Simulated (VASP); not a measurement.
# InSe in VASP: notebook

The runs below take InSe through single point, with PBEsol+D3(BJ).

Program: VASP 6.6.1. These are calculated values, not measurements. Logs are shortened: lines on timing, memory, paths and dates and some standing lists are left out, and cuts for length are marked.

## (1) The cell of the first run

The cell holds a sheet with vacuum, 4 atoms: a = 4.050 Å, b = 4.050 Å, c = 19.360 Å, α = 90.00°, β = 90.00°, γ = 120.00°.

## (2) Single point, PBEsol+D3(BJ)

INCAR

```
SYSTEM = InSe
  PREC = Accurate
  ENCUT = 400
  EDIFF = 1E-6
  ISMEAR = 0
  SIGMA = 0.03
  LREAL = .FALSE.
  LASPH = .TRUE.
  NELM = 120
  ALGO = Normal
  ISIF = 2
  LWAVE = .FALSE.
  LCHARG = .TRUE.
  LDIPOL = .TRUE.
  IDIPOL = 3
  DIPOL = 0.5 0.5 0.500
  GGA = PS
  IVDW = 12
  LELF = .TRUE.
  LVHAR = .TRUE.
  LVACPOTAV = .TRUE.
  NBANDS = 27
  GGA_COMPAT = .FALSE.
  NELMDL = -8
```

KPOINTS

```
regular mesh
0
G
  12 12 1
  0 0 0
```

POSCAR

```
InSe
1.0
    4.0500000000      0.0000000000      0.0000000000
   -2.0250000000      3.5074028853      0.0000000000
    0.0000000000      0.0000000000     19.3600000000
Se In
2 2
Direct
    0.6666670000      0.3333330000      0.3615702479
    0.6666670000      0.3333330000      0.6384297521
    0.3333330000      0.6666670000      0.4276859504
    0.3333330000      0.6666670000      0.5723140496
```

Potentials or basis: VASP PAW PBE potentials, release 64 (Se, In_d).

Started as:

```
$ cat potpaw_PBE.64/Se/POTCAR potpaw_PBE.64/In_d/POTCAR > POTCAR
$ mpirun -np 1 vasp_std > vasp.out
```

OUTCAR:

```text
SYSTEM = InSe
   PREC = Accurate
   ENCUT = 400
   EDIFF = 1E-6
   ISMEAR = 0
   LREAL = .FALSE.
   LASPH = .TRUE.
   NELM = 120
   ISIF = 2
   GGA = PS
   IVDW = 12
   NELMDL = -8
 IVDW          = 12

 ion  position               nearest neighbor table
   1  0.667  0.333  0.362-   3 2.67   3 2.67   3 2.67
   2  0.667  0.333  0.638-   4 2.67   4 2.67   4 2.67
   3  0.333  0.667  0.428-   1 2.67   1 2.67   1 2.67   4 2.80
   4  0.333  0.667  0.572-   2 2.67   2 2.67   2 2.67   3 2.80

  LATTYP: Found a hexagonal cell.
 ALAT       =     4.0500000000
 C/A-ratio  =     4.7802469136

  Lattice vectors:

 A1 = (   4.0500000000,   0.0000000000,   0.0000000000)
 A2 = (  -2.0250000000,   3.5074028853,   0.0000000000)
 A3 = (   0.0000000000,   0.0000000000,  19.3600000000)

Analysis of symmetry for initial positions (statically):
=====================================================================
 Subroutine PRICEL returns:
 Original cell was already a primitive cell.

 Routine SETGRP: Setting up the symmetry group for a
 hexagonal supercell.

 Subroutine GETGRP returns: Found 12 space group operations
 (whereof 12 operations were pure point group operations)
 out of a pool of 24 trial point group operations.

The static configuration has the point symmetry D_3h.

Analysis of symmetry for dynamics (positions and initial velocities):
=====================================================================
 Subroutine PRICEL returns:
 Original cell was already a primitive cell.

 Routine SETGRP: Setting up the symmetry group for a
 hexagonal supercell.

 Subroutine GETGRP returns: Found 12 space group operations
 (whereof 12 operations were pure point group operations)
 out of a pool of 24 trial point group operations.

The dynamic configuration has the point symmetry D_3h.

 Subroutine INISYM returns: Found 12 space group operations
 (whereof 12 operations are pure point group operations),
 and found     1 'primitive' translations

----------------------------------------------------------------------------------------

                                     Primitive cell

  volume of cell :     275.0084

  direct lattice vectors                    reciprocal lattice vectors
     4.050000000  0.000000000  0.000000000     0.246913580  0.142555622  0.000000000
    -2.025000000  3.507402885  0.000000000     0.000000000  0.285111244  0.000000000
     0.000000000  0.000000000 19.360000000     0.000000000  0.000000000  0.051652893

  length of vectors
     4.050000000  4.050000000 19.360000000     0.285111244  0.285111244  0.051652893

  position of ions in fractional coordinates (direct lattice)
     0.666667000  0.333333000  0.361570248
     0.666667000  0.333333000  0.638429752
     0.333333000  0.666667000  0.427685950
     0.333333000  0.666667000  0.572314050

  ion indices of the primitive-cell ions
   primitive index   ion index
                 1           1
                 2           2
                 3           3
                 4           4

----------------------------------------------------------------------------------------

 KPOINTS: regular mesh

Automatic generation of k-mesh.
 Grid dimensions read from file:
 generate k-points for:   12   12    1

 Generating k-lattice:

  Cartesian coordinates                     Fractional coordinates (reciprocal lattice)
     0.020576132  0.011879635  0.000000000     0.083333333  0.000000000  0.000000000
     0.000000000  0.023759270  0.000000000     0.000000000  0.083333333  0.000000000
     0.000000000  0.000000000  0.051652893     0.000000000  0.000000000  1.000000000

  Length of vectors
     0.023759270  0.023759270  0.051652893

  Shift w.r.t. Gamma in fractional coordinates (k-lattice)
     0.000000000  0.000000000  0.000000000

 Subroutine IBZKPT returns following result:
 ===========================================

 Found     19 irreducible k-points:

 Following reciprocal coordinates:
            Coordinates               Weight
  0.000000  0.000000  0.000000      1.000000
  0.083333  0.000000  0.000000      6.000000
  0.166667  0.000000  0.000000      6.000000
  0.250000  0.000000  0.000000      6.000000
  0.333333  0.000000  0.000000      6.000000
  0.416667  0.000000  0.000000      6.000000
[... 11 lines left out ...]
  0.333333  0.250000  0.000000     12.000000
  0.333333  0.333333  0.000000      2.000000
   k-points           NKPTS =     19   k-points in BZ     NKDIM =     19   number of bands    NBANDS=     27
   number of dos      NEDOS =    301   number of ions     NIONS =      4
   total plane-waves  NPLWV =  98784
   dimension x,y,z NGX =    28 NGY =   28 NGZ =  126
   dimension x,y,z NGXF=    56 NGYF=   56 NGZF=  252
   ions per type =               2   2
   NGX,Y,Z   is equivalent  to a cutoff of  11.49, 11.49, 10.82 a.u.
   NGXF,Y,Z  is equivalent  to a cutoff of  22.99, 22.99, 21.64 a.u.
 SYSTEM =  InSe
   PREC   = accura    normal or accurate (medium, high low for compatibility)
   ISTART =      0    job   : 0-new  1-cont  2-samecut
   ICHARG =      2    charge: 1-file 2-atom 10-const
   ISPIN  =      1    spin polarized calculation?
   LNONCOLLINEAR =      F non collinear calculations
   LSORBIT =      F    spin-orbit coupling
   LASPH  =      T    aspherical Exc in radial PAW
   ENCUT  =  400.0 eV  29.40 Ry    5.42 a.u.   6.60  6.60 31.57*2*pi/ulx,y,z
   NELM   =    120;   NELMIN=  2; NELMDL= -8     # of ELM steps
   EDIFF  = 0.1E-05   stopping-criterion for ELM
   LREAL  =      F    real-space projection
   EDIFFG = 0.1E-04   stopping-criterion for IOM
   NSW    =      0    number of steps for IOM
   IBRION =     -1    ionic relax: 0-MD 1-quasi-New 2-CG
   NFREE  =      0    steps in history (QN), initial steepest desc. (CG)
   ISIF   =      2    stress and relaxation
   ISYM   =      2    0-nonsym 1-usesym 2-fastsym
   POTIM  = 0.5000    time-step for ionic-motion
   TEBEG  =    0.0;   TEEND  =   0.0 temperature during run
   PSTRESS=    0.0 pullay stress
   NELECT =      38.0000    total number of electrons
   NUPDOWN=      -1.0000    fix difference up-down
   EMIN   =  10.00;   EMAX   =-10.00  energy-range for DOS
   EFERMI =   0.00;   METHOD = LEGACY
   ISMEAR =     0;   SIGMA  =   0.03  broadening in eV -4-tet -1-fermi 0-gaus
   EFERMI_NEDOS =   21; number of points for ismear=-14 and -15
   IALGO  =     38    algorithm
   IMIX   =      4    mixing-type and parameters
     AMIX     =   0.40;   BMIX     =  1.00
     AMIX_MAG =   1.60;   BMIX_MAG =  1.00
  volume/ion in A,a.u.               =      68.75       463.96
  Fermi-wavevector in a.u.,A,eV,Ry     =   0.846358  1.599384  9.746147  0.716322
  Thomas-Fermi vector in A             =   1.961692
   LORBIT       =      0    0 simple, 1 ext, 2 COOP (PROOUT), +10 PAW based schemes
   GGA     = PS    functional components
   LHFCALC =     F    Hartree Fock is set to
   AEXX    =    0.0000 exact exchange contribution
   IVDW    =    12    specifies the selected vdW correction
   LEPSILON=     F    determine dielectric tensor
   LRPA    =     F    only Hartree local field effects (RPA)
 non-spin polarized calculation
 Gauss-broadening in eV      SIGMA  =   0.03
  energy-cutoff  :      400.00
  volume of cell :      275.01
 maximum number of plane-waves:      5045
 NGX is ok and might be reduce to    28

 number of electron      37.9999990 magnetization

 dipolmoment           0.000000      0.000000     -0.000000 electrons x Angstroem

 Free energy of the ion-electron system (eV)
  ---------------------------------------------------
  ext. energy  EPLUGINS =         0.00000000
  ---------------------------------------------------
  free energy    TOTEN  =       -15.54169718 eV

  energy without entropy =      -15.54169718  energy(sigma->0) =      -15.54169718

 E-fermi :  -1.9007     XC(G=0):  -4.3728

 val. band max:       -2.0545932068   @ k =   0.0833   0.0833   0.0000
 cond. band min:      -0.6016894231   @ k =   0.0000   0.0000   0.0000
 fundamental gap:      1.4529037837
 Fermi energy:        -1.9007166426

 k-point     1 :       0.0000    0.0000    0.0000
  band No.  band energies     occupation
      1     -16.0344      2.00000
      2     -15.8482      2.00000
      3     -15.8482      2.00000
      4     -15.7652      2.00000
      5     -15.7652      2.00000
      6     -15.7574      2.00000
[... 19 lines left out ...]
     26       4.1244      0.00000
     27       4.1245      0.00000

 k-point     2 :       0.0833    0.0000    0.0000
  band No.  band energies     occupation
      1     -16.0341      2.00000
      2     -15.8722      2.00000
      3     -15.8472      2.00000
      4     -15.7936      2.00000
      5     -15.7605      2.00000
      6     -15.7593      2.00000
[... 19 lines left out ...]
     26       3.9617      0.00000
     27       4.2742      0.00000

 k-point     3 :       0.1667    0.0000    0.0000
  band No.  band energies     occupation
      1     -16.0372      2.00000
      2     -15.9252      2.00000
      3     -15.8600      2.00000
      4     -15.8453      2.00000
      5     -15.7642      2.00000
      6     -15.7476      2.00000
[... 19 lines left out ...]
     26       4.0764      0.00000
     27       4.6568      0.00000

 k-point     4 :       0.2500    0.0000    0.0000
  band No.  band energies     occupation
      1     -16.0591      2.00000
      2     -15.9660      2.00000
      3     -15.9329      2.00000
      4     -15.8444      2.00000
      5     -15.7709      2.00000
      6     -15.7301      2.00000
[... 19 lines left out ...]
     26       4.2822      0.00000
     27       5.1423      0.00000
[... 366 lines left out ...]
      4     -15.8598      2.00000
      5     -15.7660      2.00000
      6     -15.7147      2.00000
[... 19 lines left out ...]
     26       5.2952      0.00000
     27       5.5101      0.00000

 k-point    18 :       0.3333    0.2500    0.0000
  band No.  band energies     occupation
      1     -16.1445      2.00000
      2     -16.0504      2.00000
      3     -15.9752      2.00000
      4     -15.8642      2.00000
      5     -15.7625      2.00000
      6     -15.7153      2.00000
[... 19 lines left out ...]
     26       5.5821      0.00000
     27       5.7524      0.00000

 k-point    19 :       0.3333    0.3333    0.0000
  band No.  band energies     occupation
      1     -16.1470      2.00000
      2     -16.0545      2.00000
      3     -15.9748      2.00000
      4     -15.8674      2.00000
      5     -15.7572      2.00000
      6     -15.7201      2.00000
[... 19 lines left out ...]
     26       5.4057      0.00000
     27       5.9294      0.00000

------------------------ aborting loop because EDIFF is reached ----------------------------------------

 Edisp (eV)   -0.79430

 E8    (eV) :    -0.5573

  FORCE on cell =-STRESS in cart. coord.  units (eV):
  Direction    XX          YY          ZZ          XY          YZ          ZX
  --------------------------------------------------------------------------------------
  -------------------------------------------------------------------------------------
  Total      -1.93959    -1.93959    -1.20773     0.00000    -0.00000    -0.00000
  in kB     -11.29992   -11.29992    -7.03617     0.00000    -0.00000    -0.00000
  external pressure =       -9.88 kB  Pullay stress =        0.00 kB

 VOLUME and BASIS-vectors are now :
 -----------------------------------------------------------------------------
  energy-cutoff  :      400.00
  volume of cell :      275.01
      direct lattice vectors                 reciprocal lattice vectors
     4.050000000  0.000000000  0.000000000     0.246913580  0.142555622  0.000000000
    -2.025000000  3.507402885  0.000000000     0.000000000  0.285111244  0.000000000
     0.000000000  0.000000000 19.360000000     0.000000000  0.000000000  0.051652893

 POSITION                                       TOTAL-FORCE (eV/Angst)
 -----------------------------------------------------------------------------------
      2.02500      1.16913      7.00000         0.000000     -0.000000      0.213392
      2.02500      1.16913     12.36000         0.000000     -0.000000     -0.213392
     -0.00000      2.33827      8.28000        -0.000000      0.000000      0.000306
     -0.00000      2.33827     11.08000        -0.000000      0.000000     -0.000306
 -----------------------------------------------------------------------------------
    total drift:                                0.000354     -0.000204      0.000000

  FREE ENERGIE OF THE ION-ELECTRON SYSTEM (eV)
  ---------------------------------------------------
  free  energy   TOTEN  =       -16.3359949472 eV

  energy  without entropy=      -16.3359949472  energy(sigma->0) =      -16.33599495

 vacuum level on the upper side and lower side of the slab         3.927         3.927
```

It took 3.7 min on 1 thread of Intel Xeon 8481C, shared host; peak memory 0.35 GiB.

What came out:

* Free energy: -16.3360 eV
* Largest force: 0.213 eV/Å
* Band gap on the k mesh: 1.45 eV (least direct gap 1.53 eV)
* Dispersion energy per atom: -0.199 eV

Forces in eV/Å, atoms in the order of the input:
```
Se   0.000  0.000  0.213
Se   0.000  0.000 -0.213
In   0.000  0.000  0.000
In   0.000  0.000  0.000
```

Levels at points of the mesh, in eV from the valence-band top:
```csv
k point,band 17,band 18,band 19,band 20,band 21,band 22
"(0.00, 0.00, 0.00)",-0.47,-0.47,-0.07,1.45,2.62,4.93
"(0.50, 0.00, 0.00)",-1.56,-1.40,-0.95,2.21,2.22,4.12
```

Caveat: the PAW data sets were made with another functional, which shifts forces and pressure a little; spin-orbit coupling is left out, which moves the levels of the heavy elements.

## (3) Single point, PBEsol+D3(BJ)

This run uses another cell than the first one.

INCAR

```
PREC     = Accurate       # precision mode
ENCUT    = 400            # plane-wave cutoff, eV
EDIFF    = 1E-6           # SCF threshold, eV
ISMEAR   = 0              # smearing method
SIGMA    = 0.03           # smearing width, eV
LREAL    = False          # projectors in reciprocal space
LASPH    = True           # aspherical terms in the spheres
NELM     = 120            # most SCF steps
ALGO     = Normal         # electronic algorithm
ISIF     = 2              # what is computed and relaxed
LWAVE    = False          # write WAVECAR
LCHARG   = False          # write CHGCAR
LDIPOL   = True         
IDIPOL   = 3            
DIPOL    = 0.5 0.5 0.280
GGA      = PS             # functional
IVDW     = 12             # dispersion correction
NBANDS   = 27             # bands
GGA_COMPAT= False        
NELMDL   = -8
```

KPOINTS

```
regular mesh
0
Gamma
  12 12 1
```

POSCAR

```
InSe
1.0
    3.9499754746      0.0000000000      0.0000000000
   -1.9749877373      3.4207791053      0.0000000000
    0.0000000000      0.0000000000     34.5200000026
Se In
2 2
Direct
    0.6666666667      0.3333333333      0.2028583863
    0.6666666667      0.3333333333      0.3579759126
    0.3333333333      0.6666666667      0.2405375078
    0.3333333333      0.6666666667      0.3202967911
```

Potentials or basis: VASP PAW PBE potentials, release 64 (Se, In_d).

Started as:

```
$ cat potpaw_PBE.64/Se/POTCAR potpaw_PBE.64/In_d/POTCAR > POTCAR
$ mpirun -np 1 vasp_std > vasp.out
```

It took 6.5 min on 1 thread of Intel Xeon 8481C, shared host; peak memory 0.52 GiB.

Results (log left out):

| Property | Result |
| --- | --- |
| Free energy | -16.3818 eV |
| Largest force | 0.021 eV/Å |
| Band gap on the k mesh | 1.83 eV (least direct gap 1.92 eV) |
| Dispersion energy per atom | -0.209 eV |

Forces in eV/Å, atoms in the order of the input:
```
Se   0.000  0.000 -0.021
Se   0.000  0.000  0.021
In   0.000  0.000  0.020
In   0.000  0.000 -0.020
```

Levels at points of the mesh, in eV from the valence-band top:
| k point | band 15 | band 16 | band 17 | band 18 | band 19 | band 20 | band 21 | band 22 | band 23 | band 24 |
| --- | --- | --- | --- | --- | --- | --- | --- | --- | --- | --- |
| (0.00, 0.00, 0.00) | -0.32 | -0.32 | -0.24 | -0.24 | -0.08 | 1.83 | 3.01 | 5.28 | 5.28 | 5.71 |
| (0.50, 0.00, 0.00) | -2.57 | -1.56 | -1.45 | -1.25 | -0.96 | 2.34 | 2.48 | 4.21 | 4.58 | 5.43 |

Caveat: the PAW data sets were made with another functional, which shifts forces and pressure a little; spin-orbit coupling is left out, which moves the levels of the heavy elements.
